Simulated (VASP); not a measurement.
Here is a VASP 6.6.1 calculation.

The input INCAR:

```
SYSTEM = MoSeS
PREC = Accurate
ENCUT = 400
EDIFF = 1E-6
ISMEAR = 0
SIGMA = 0.04
LREAL = .FALSE.
LASPH = .TRUE.
NELM = 120
ALGO = Normal
ISIF = 2
LWAVE = .FALSE.
LCHARG = .FALSE.
LDIPOL = .TRUE.
IDIPOL = 3
DIPOL = 0.5 0.5 0.373
GGA = PS
IVDW = 13
NBANDS = 20
GGA_COMPAT = .FALSE.
NELMDL = -8
```

Contents of KPOINTS:

```
Automatic mesh
0
G
  12 12 1
  0 0 0
```

File POSCAR:

```
MoSeS
1.0
    3.1874516748      0.0000000000      0.0000000000
   -1.5937258374      2.7604141237      0.0000000000
    0.0000000000      0.0000000000     24.6000000000
S Mo Se
1 1 1
Direct
    0.6666666667      0.3333333333      0.3081665325
    0.3333333333      0.6666666667      0.3702231183
    0.6666666667      0.3333333333      0.4393807237
```

Potentials or basis: VASP PAW PBE potentials, release 64 (S, Mo_sv, Se).

Run with:

```sh
$ cat potpaw_PBE.64/S/POTCAR potpaw_PBE.64/Mo_sv/POTCAR potpaw_PBE.64/Se/POTCAR > POTCAR
$ mpirun -np 1 vasp_std > vasp.out
```

Task: Estimate the band gap on the k mesh.

Result: 1.74 eV (least direct gap 1.76 eV).

Task: Estimate the largest force.

Result: 0.036 eV/Å.

Forces on the atoms (eV/Å):
```
S    0.000  0.000 -0.014
Mo   0.000  0.000 -0.022
Se   0.000  0.000  0.036
```

Caveat: the PAW data sets were made with another functional, which shifts forces and pressure a little.

Run time: the PBEsol+D4 single point behind this (3 atoms in its input) took 4.9 min on one MPI rank of AMD EPYC 7R43 (Zen 3). The host was shared, so the time is rough.
